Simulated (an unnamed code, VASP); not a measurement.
# Two plane-wave programs on CaIrN2

INCAR

```
  PREC = Accurate
  ENCUT = 600
  EDIFF = 1E-6
  ISMEAR = 1
  SIGMA = 0.1
  LREAL = False
  LASPH = True
  NELM = 60
  ALGO = Normal
  ISIF = 3
  LWAVE = False
  LCHARG = False
  GGA = PS
  IBRION = 2
  NSW = 50
  EDIFFG = -0.01
```

The input KPOINTS:

```
regular mesh
0
Gamma
  8 8 8
```

Contents of POSCAR:

```
CaIrN2
1.0
    1.6488500000      0.9519639900      5.0094002200
   -1.6488500000      0.9519639900      5.0094002200
    0.0000000000     -1.9039279800      5.0094002200
Ca Ir N
1 1 2
Direct
    0.0000000000      0.0000000000      0.0000000000
    0.5000000000      0.5000000000      0.5000000000
    0.7691190000      0.7691190000      0.7691190000
    0.2308810000      0.2308810000      0.2308810000
```

Input for the unnamed code:

```yaml
crystal:
  lattice:
    - [1.64885, 0.95196399, 5.00940022]
    - [-1.64885, 0.95196399, 5.00940022]
    - [0.0, -1.90392798, 5.00940022]
  atoms:
    - { symbol: Ca, position: [0.0, 0.0, 0.0] }
    - { symbol: Ir, position: [0.5, 0.5, 0.5] }
    - { symbol: "N", position: [0.7691190000000001, 0.769119, 0.769119] }
    - { symbol: "N", position: [0.230881, 0.230881, 0.230881] }
basis:
  ecutwfc: 462.593566181796
kpoints:
  mp_grid:
    grid: [8, 8, 8]
hamiltonian:
  xc: pbesol
  dispersion: none
scf:
  occupations:
    method: cold
relax:
  max_steps: 30
  cell: {}
```

Alike in both runs: task relaxation of cell and atoms; functional PBEsol; k mesh 8 × 8 × 8; no spin polarisation.

|  | VASP | unnamed code |
| --- | --- | --- |
| version | VASP 6.6.1 | unnamed code |
| potentials or method | VASP PAW PBE potentials, release 64 (Ca_sv, Ir, N), cutoff 600 eV | plane waves, PAW |
| occupations | methfessel-paxton of order 1, width 0.1 eV | cold |
| valence electrons in the cell | 29 | 37 |

VASP gave:

```
relaxed volume (Å³/atom)                                                      : 11.35
relaxed length of the cell vector where the two differ most in proportion (Å) : 5.284
```

Task: What did the unnamed code give for the same quantities?

Result: Relaxed volume (Å³/atom): 11.29; relaxed length of the cell vector where the two differ most in proportion (Å): 5.276.

VASP's potentials were made for PBE, not for PBEsol. VASP's potentials hold 29 valence electrons a cell and the unnamed code's 37, so a difference there can come from the potentials and not from the codes.

Spin-orbit coupling is off throughout.
